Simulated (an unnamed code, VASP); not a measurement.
## Mg2NCl: VASP beside the unnamed code

```xyz
4
Lattice="1.6607 0.9588 6.0030 -1.6607 0.9588 6.0030 0.0000 -1.9176 6.0030" Properties=species:S:1:pos:R:3 pbc="T T T"
Mg    0.0000    0.0000    4.0127
Mg    0.0000    0.0000   13.9963
N     0.0000    0.0000    9.0045
Cl    0.0000    0.0000    0.0000
```

Alike in both runs: task relaxation of cell and atoms; functional PBEsol; k mesh 12 × 12 × 12; occupations gaussian, width 0.02 eV; no spin polarisation.

```csv
,VASP,unnamed code
version,VASP 6.6.1,unnamed code
potentials or method,"VASP PAW PBE potentials, release 64 (Mg, N, Cl)","scalar-relativistic, plane waves, PAW"
plane-wave cutoff (eV),600,420
valence electrons in the cell,16,32
```

```csv
,VASP,unnamed code,unnamed code less VASP
"gap on the k mesh at the Fermi level, each at its own relaxed structure (eV)",2.36,2.36,-0.002
relaxed volume (Å³/atom),13.84,13.88,+0.032
relaxed length of the cell vector where the two differ most in proportion (Å),6.223,6.228,+0.0054
```

VASP's potentials were made for PBE, not for PBEsol. VASP's potentials hold 16 valence electrons a cell and the unnamed code's 32, so a difference there can come from the potentials and not from the codes.

Cost of the runs:

- unnamed code: 82 s of wall time on 1 thread of an Arm Neoverse V1, started by `dft run input.yaml --threads 1 --pin off --max-ram 2560MiB --backend cpu --events-out ev --progress --plain --runs-dir out`.

Each run was timed once on a shared host, so it is rough. The unnamed code's time covers its whole relaxation, of 7 steps. The unnamed code was a development build.
